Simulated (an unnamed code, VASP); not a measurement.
**AgCl in VASP and in the unnamed code**

INCAR

```
SYSTEM = AgCl
PREC = Accurate ; ENCUT = 520
EDIFF = 1E-8 ; ISMEAR = -1
SIGMA = 0.01 ; LREAL = .FALSE.
LASPH = .TRUE. ; NELM = 100
ALGO = Normal ; ISIF = 2
LWAVE = .FALSE. ; LCHARG = .FALSE.
GGA = PS ; LEFG = .TRUE.
NBANDS = 16
```

KPOINTS

```
regular mesh
0
G
  9 9 9
  0 0 0
```

Contents of POSCAR:

```
AgCl
1.0
    3.3875622702      0.0000000000      0.0000000000
    0.0000000000      3.3875622702      0.0000000000
    0.0000000000      0.0000000000      3.3875622702
Ag Cl
1 1
Direct
    0.0000000000      0.0000000000      0.0000000000
    0.5000000000      0.5000000000      0.5000000000
```

Input for the unnamed code:

```yaml
crystal:
  lattice:
    - [3.3875622702, 0.0, 0.0]
    - [0.0, 3.3875622702, 0.0]
    - [0.0, 0.0, 3.3875622702]
  atoms:
    - { symbol: Ag, position: [0.0, 0.0, 0.0] }
    - { symbol: Cl, position: [0.5, 0.5, 0.5] }
kpoints:
  mp_grid: { grid: [9, 9, 9] }
scf:
  occupations: { method: fermi_dirac, width: 0.01 }
hamiltonian:
  xc: pbesol
  pseudopotentials: { kind: paw }
output:
  forces: true
  stress: true
  eigenvalues: true
  efg: { contact_densities: true }
  write_density: true
  write_potential: true
  elf: true
  volumetric_format: npy
```

Change from the starting cell: volume scaled by 0.96, PAW files.

Alike in both runs: task electric field gradients; functional PBEsol; k mesh 9 × 9 × 9; occupations fermi-dirac, width 0.01 eV; no spin polarisation.

|  | VASP | unnamed code |
| --- | --- | --- |
| version | VASP 6.6.1 | unnamed code |
| potentials or method | VASP PAW PBE potentials, release 64 (Ag, Cl) | PAW with the unnamed code's default frozen-core files, scalar-relativistic |
| plane-wave cutoff (eV) | 520 | 420 |
| valence electrons in the cell | 18 | 26 |

VASP gave:

| Item | Value |
| --- | --- |
| gap on the k mesh at the Fermi level (eV) | 0.46 |
| pressure (GPa) | -2.9 |

Question: What did the unnamed code give for the same quantities?

Answer: gap on the k mesh at the Fermi level (eV): 0.46; pressure (GPa): -2.8.

VASP's potentials were made for PBE, not for PBEsol. With one functional, cell and mesh, what is left measures potentials, basis and numerics. VASP's potentials hold 18 valence electrons a cell and the unnamed code's 26, so a difference there can come from the potentials and not from the codes.

Cost of the runs:

- unnamed code: 2.9 s of wall time on 1 thread of an Arm Neoverse V2, started by `dft run input.yaml --threads 1 --pin off --max-ram 3072MiB --backend cpu --events-out ev --progress --plain --runs-dir out`.

Each run was timed once on a host shared with other jobs, which can slow it. A run may also have computed things that aren't shown. The unnamed code was a development build.
